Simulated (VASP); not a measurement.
# In3Se (Pm-3m) in VASP: vibrations by perturbation theory with PBEsol

Aim: the vibrations by perturbation theory of In3Se with PBEsol.

Everything below comes from runs of VASP 6.6.1. Logs are shortened: lines on timing, memory, paths and dates and some standing lists are left out, and cuts for length are marked.

## Step 1: The cell of the first run

Symmetry: Pm-3m, No. 221, cubic system. Conventional cell: a = 4.804 Å, b = 4.804 Å, c = 4.804 Å, α = 90.00°, β = 90.00°, γ = 90.00°. Within 4.5 Å of In (site symmetry 4/mmm) lie 8 In at 3.40 Å and 4 Se at 3.40 Å. Within 4.5 Å of Se (site symmetry m-3m) lie 12 In at 3.40 Å.

## Step 2: Vibrations by perturbation theory, PBEsol

Input file INCAR:

```
PREC = Accurate
ENCUT = 520
EDIFF = 1E-8
ISMEAR = -1
SIGMA = 0.05
LREAL = F
LASPH = T
NELM = 60
ALGO = Normal
ISIF = 2
LWAVE = F
LCHARG = F
GGA = PS
NBANDS = 30
IBRION = 8
NSW = 1
```

Input file KPOINTS:

```
regular mesh
0
Gamma
  6 6 6
```

Input file POSCAR:

```
In3Se
1.0
    4.8037580000      0.0000000000      0.0000000000
    0.0000000000      4.8037580000      0.0000000000
    0.0000000000      0.0000000000      4.8037580000
In Se
3 1
Direct
    0.5000000000      0.5000000000      0.0000000000
    0.5000000000      0.0000000000      0.5000000000
    0.0000000000      0.5000000000      0.5000000000
    0.0000000000      0.0000000000      0.0000000000
```

Potentials or basis: VASP PAW PBE potentials, release 64 (In_d, Se).

On the command line:

```bash
cat potpaw_PBE.64/In_d/POTCAR potpaw_PBE.64/Se/POTCAR > POTCAR
mpirun -np 1 vasp_std > vasp.out
```

OUTCAR:

```text
PREC = Accurate
   ENCUT = 520
   EDIFF = 1E-8
   ISMEAR = -1
   LREAL = F
   LASPH = T
   NELM = 60
   ISIF = 2
   GGA = PS
   IBRION = 8
   NSW = 1

 ion  position               nearest neighbor table
   1  0.500  0.500  0.000-   2 3.40   3 3.40   4 3.40   2 3.40   3 3.40   2 3.40   4 3.40   2 3.40
                             3 3.40   4 3.40   3 3.40   4 3.40
   2  0.500  0.000  0.500-   1 3.40   3 3.40   4 3.40   1 3.40   4 3.40   1 3.40   3 3.40   1 3.40
                             3 3.40   4 3.40   4 3.40   3 3.40
   3  0.000  0.500  0.500-   1 3.40   2 3.40   4 3.40   1 3.40   4 3.40   2 3.40   4 3.40   4 3.40
                             1 3.40   2 3.40   1 3.40   2 3.40
   4  0.000  0.000  0.000-   1 3.40   2 3.40   3 3.40   2 3.40   3 3.40   1 3.40   3 3.40   3 3.40
                             1 3.40   2 3.40   2 3.40   1 3.40

  LATTYP: Found a simple cubic cell.
 ALAT       =     4.8037580000

  Lattice vectors:

 A1 = (   4.8037580000,   0.0000000000,   0.0000000000)
 A2 = (   0.0000000000,   4.8037580000,   0.0000000000)
 A3 = (   0.0000000000,   0.0000000000,   4.8037580000)

Analysis of symmetry for initial positions (statically):
=====================================================================
 Subroutine PRICEL returns:
 Original cell was already a primitive cell.

 Routine SETGRP: Setting up the symmetry group for a
 simple cubic supercell.

 Subroutine GETGRP returns: Found 48 space group operations
 (whereof 48 operations were pure point group operations)
 out of a pool of 48 trial point group operations.

The static configuration has the point symmetry O_h .

Analysis of symmetry for dynamics (positions and initial velocities):
=====================================================================
 Subroutine PRICEL returns:
 Original cell was already a primitive cell.

 Routine SETGRP: Setting up the symmetry group for a
 simple cubic supercell.

 Subroutine GETGRP returns: Found 48 space group operations
 (whereof 48 operations were pure point group operations)
 out of a pool of 48 trial point group operations.

The dynamic configuration has the point symmetry O_h .

 Subroutine INISYM returns: Found 48 space group operations
 (whereof 48 operations are pure point group operations),
 and found     1 'primitive' translations

----------------------------------------------------------------------------------------

                                     Primitive cell

  volume of cell :     110.8520

  direct lattice vectors                    reciprocal lattice vectors
     4.803758000  0.000000000  0.000000000     0.208170353  0.000000000  0.000000000
     0.000000000  4.803758000  0.000000000     0.000000000  0.208170353  0.000000000
     0.000000000  0.000000000  4.803758000     0.000000000  0.000000000  0.208170353

  length of vectors
     4.803758000  4.803758000  4.803758000     0.208170353  0.208170353  0.208170353

  position of ions in fractional coordinates (direct lattice)
     0.500000000  0.500000000  0.000000000
     0.500000000  0.000000000  0.500000000
     0.000000000  0.500000000  0.500000000
     0.000000000  0.000000000  0.000000000

  ion indices of the primitive-cell ions
   primitive index   ion index
                 1           1
                 2           2
                 3           3
                 4           4

----------------------------------------------------------------------------------------

 KPOINTS: regular mesh

Automatic generation of k-mesh.
 Grid dimensions read from file:
 generate k-points for:    6    6    6

 Generating k-lattice:

  Cartesian coordinates                     Fractional coordinates (reciprocal lattice)
     0.034695059  0.000000000  0.000000000     0.166666667  0.000000000  0.000000000
     0.000000000  0.034695059  0.000000000     0.000000000  0.166666667  0.000000000
     0.000000000  0.000000000  0.034695059     0.000000000  0.000000000  0.166666667

  Length of vectors
     0.034695059  0.034695059  0.034695059

  Shift w.r.t. Gamma in fractional coordinates (k-lattice)
     0.000000000  0.000000000  0.000000000
[... 58 lines left out ...]
   NUPDOWN=      -1.0000    fix difference up-down
   EMIN   =  10.00;   EMAX   =-10.00  energy-range for DOS
   EFERMI =   0.00;   METHOD = LEGACY
   ISMEAR =    -1;   SIGMA  =   0.05  broadening in eV -4-tet -1-fermi 0-gaus
   EFERMI_NEDOS =   21; number of points for ismear=-14 and -15
   IALGO  =     38    algorithm
   IMIX   =      4    mixing-type and parameters
     AMIX     =   0.40;   BMIX     =  1.00
     AMIX_MAG =   1.60;   BMIX_MAG =  1.00
  volume/ion in A,a.u.               =      27.71       187.02
  Fermi-wavevector in a.u.,A,eV,Ry     =   1.212173  2.290675 19.991897  1.469363
  Thomas-Fermi vector in A             =   2.347665
   LORBIT       =      0    0 simple, 1 ext, 2 COOP (PROOUT), +10 PAW based schemes
   GGA     = PS    functional components
   LHFCALC =     F    Hartree Fock is set to
   AEXX    =    0.0000 exact exchange contribution
   IVDW    =     0    specifies the selected vdW correction
   LEPSILON=     F    determine dielectric tensor
   LRPA    =     F    only Hartree local field effects (RPA)
 non-spin polarized calculation
  energy-cutoff  :      520.00
  volume of cell :      110.85
 maximum number of plane-waves:      3016
 NGX is ok and might be reduce to    36

--------------------------------------- Ionic step        1  -------------------------------------------

 number of electron      45.0000024 magnetization

 Free energy of the ion-electron system (eV)
  ---------------------------------------------------
  ext. energy  EPLUGINS =         0.00000000
  ---------------------------------------------------
  free energy    TOTEN  =       -13.15899804 eV

  energy without entropy =      -13.14652770  energy(sigma->0) =      -13.15276287

 E-fermi :   5.8626     XC(G=0):  -9.8995

 val. band max:        5.6859772919   @ k =   0.5000   0.0000   0.0000
 cond. band min:       5.9082676693   @ k =   0.5000   0.1667   0.0000
 fundamental gap:      0.2222903774
 Fermi energy:         5.8625977648

 k-point     1 :       0.0000    0.0000    0.0000
  band No.  band energies     occupation
      1      -8.8956      2.00000
      2      -8.8899      2.00000
      3      -8.8899      2.00000
      4      -8.8899      2.00000
      5      -8.7702      2.00000
      6      -8.7702      2.00000
[... 649 lines left out ...]
     29      13.7474      0.00000
     30      14.0880      0.00000

------------------------ aborting loop because EDIFF is reached ----------------------------------------

  FORCE on cell =-STRESS in cart. coord.  units (eV):
  Direction    XX          YY          ZZ          XY          YZ          ZX
  --------------------------------------------------------------------------------------
  -------------------------------------------------------------------------------------
  Total       -2.0532182     -2.0532182     -2.0532182      0.0000000     -0.0000000      0.0000000
  in kB      -29.6757920    -29.6757920    -29.6757920      0.0000000     -0.0000000      0.0000000
  external PRESSURE =     -29.6757920 kB  Pullay stress =       0.0000000 kB

 VOLUME and BASIS-vectors are now :
 -----------------------------------------------------------------------------
  energy-cutoff  :      520.00
  volume of cell :      110.85
      direct lattice vectors                 reciprocal lattice vectors
     4.803758000  0.000000000  0.000000000     0.208170353  0.000000000  0.000000000
     0.000000000  4.803758000  0.000000000     0.000000000  0.208170353  0.000000000
     0.000000000  0.000000000  4.803758000     0.000000000  0.000000000  0.208170353

 POSITION                                       TOTAL-FORCE (eV/Angst)
 -----------------------------------------------------------------------------------
      2.40188      2.40188      0.00000         0.000000      0.000000      0.000000
      2.40188      0.00000      2.40188         0.000000      0.000000      0.000000
      0.00000      2.40188      2.40188         0.000000      0.000000      0.000000
      0.00000      0.00000      0.00000         0.000000      0.000000      0.000000
 -----------------------------------------------------------------------------------
    total drift:                                0.000000      0.000000      0.000000

  FREE ENERGIE OF THE ION-ELECTRON SYSTEM (eV)
  ---------------------------------------------------
  free  energy   TOTEN  =       -13.1589980396 eV

  energy  without entropy=      -13.1465277039  energy(sigma->0) =      -13.15276287

[... ionic steps 2 to 12 ...]

--------------------------------------- Ionic step       13  -------------------------------------------

 Free energy of the ion-electron system (eV)
  ---------------------------------------------------
  ---------------------------------------------------
  free energy    TOTEN  =        -0.08716849 eV

  energy without entropy =       -0.08716849

------------------------ aborting loop because EDIFF is reached ----------------------------------------

 INTERNAL STRAIN TENSOR  FOR ION    4  DIRECTION 1   (eV/Angst):
 -----------------------------------------------------------------------------
     0.01469  0.00000  0.00000
    -0.00000 -0.00071  0.00000
    -0.00000  0.00000 -0.00071

 INTERNAL STRAIN TENSOR FOR ION    4 for displacements in x,y,z  (eV/Angst):
          X           Y           Z          XY          YZ          ZX
  --------------------------------------------------------------------------------
  x     0.00000     0.00000     0.00000     0.00000     0.00000     0.00000
  y     0.00000     0.00000     0.00000     0.00000     0.00000     0.00000
  z     0.00000     0.00000     0.00000     0.00000     0.00000     0.00000

 SECOND DERIVATIVES (NOT SYMMETRIZED)
 ------------------------------------
               1X          1Y          1Z          2X          2Y          2Z          3X          3Y          3Z          4X          4Y          4Z
  1X    -0.708612    0.000000    0.000000   -0.388375    0.000000    0.000000    1.076648    0.000000    0.000000    0.020339    0.000000    0.000000
  1Y     0.000000   -0.708612    0.000000    0.000000    1.076648    0.000000    0.000000   -0.388375    0.000000    0.000000    0.020339    0.000000
  1Z     0.000000    0.000000   -1.870872    0.000000    0.000000    1.077192   -0.000000    0.000000    1.077192    0.000000    0.000000   -0.283512
  2X    -0.388375    0.000000    0.000000   -0.708612    0.000000    0.000000    1.076648    0.000000    0.000000    0.020339    0.000000    0.000000
  2Y    -0.000000    1.077192    0.000000   -0.000000   -1.870872   -0.000000    0.000000    1.077192   -0.000000    0.000000   -0.283512   -0.000000
  2Z     0.000000    0.000000    1.076648    0.000000    0.000000   -0.708612    0.000000    0.000000   -0.388375    0.000000    0.000000    0.020339
  3X     1.077192    0.000000    0.000000    1.077192    0.000000   -0.000000   -1.870872   -0.000000   -0.000000   -0.283512    0.000000   -0.000000
  3Y     0.000000   -0.388375    0.000000    0.000000    1.076648    0.000000    0.000000   -0.708612    0.000000    0.000000    0.020339    0.000000
  3Z     0.000000    0.000000    1.076648    0.000000    0.000000   -0.388375    0.000000    0.000000   -0.708612    0.000000    0.000000    0.020339
  4X     0.014510   -0.000000   -0.000000    0.014510    0.000000   -0.000000   -0.289086   -0.000000    0.000000    0.260066    0.000000    0.000000
  4Y    -0.000000    0.014510   -0.000000   -0.000000   -0.289086    0.000000    0.000000    0.014510    0.000000    0.000000    0.260066    0.000000
  4Z     0.000000    0.000000   -0.289086    0.000000   -0.000000    0.014510   -0.000000   -0.000000    0.014510    0.000000    0.000000    0.260066

 Eigenvectors and eigenvalues of the dynamical matrix
 ----------------------------------------------------

   1 f  =    2.560389 THz    16.087401 2PiTHz   85.405394 cm-1    10.588915 meV
             X         Y         Z           dx          dy          dz
      2.401879  2.401879  0.000000    -0.013655    0.429545   -0.000000
      2.401879  0.000000  2.401879    -0.013655   -0.789249    0.000000
      0.000000  2.401879  2.401879     0.025090    0.429545    0.000000
      0.000000  0.000000  0.000000     0.002671   -0.084017   -0.000000
[... 71 lines left out ...]
  12 f/i=    1.021509 THz     6.418327 2PiTHz   34.073857 cm-1     4.224618 meV
             X         Y         Z           dx          dy          dz
      2.401879  2.401879  0.000000     0.026977    0.168443    0.173932
      2.401879  0.000000  2.401879     0.026977    0.262827    0.111471
      0.000000  2.401879  2.401879     0.042092    0.168443    0.111471
      0.000000  0.000000  0.000000    -0.119571   -0.746609   -0.494086

--------------------------------------------------------------------------------------------------------

 ELASTIC MODULI CONTR FROM IONIC RELAXATION (kBar)
 Direction    XX          YY          ZZ          XY          YZ          ZX
 --------------------------------------------------------------------------------
 XX           0.0000      0.0000      0.0000      0.0000      0.0000      0.0000
 YY           0.0000      0.0000      0.0000      0.0000      0.0000      0.0000
 ZZ           0.0000      0.0000      0.0000      0.0000      0.0000      0.0000
 XY           0.0000      0.0000      0.0000      0.0000      0.0000      0.0000
 YZ           0.0000      0.0000      0.0000      0.0000      0.0000      0.0000
 ZX           0.0000      0.0000      0.0000      0.0000      0.0000      0.0000
 --------------------------------------------------------------------------------
```

Run time: 4.7 min. Hardware: 1 thread of AMD EPYC 9R45 (Zen 5), shared host; peak memory 0.52 GiB.

Results:

```
Highest phonon frequency at Γ, LO-TO splitting left out : 85 cm⁻¹
Most unstable mode                                      : 34i cm⁻¹
```

Phonon frequencies in cm⁻¹ (negative: imaginary):
```csv
q point,frequencies
"(0.000, 0.000, 0.000)",-34 -34 -34 0 0 0 28 28 28 85 85 85
```

Caveat: the cell stands under pressure or tension, which shifts response properties; some modes are imaginary; the PAW data sets were made with another functional, which shifts forces and pressure a little; spin-orbit coupling is left out, which moves the levels of the heavy elements.
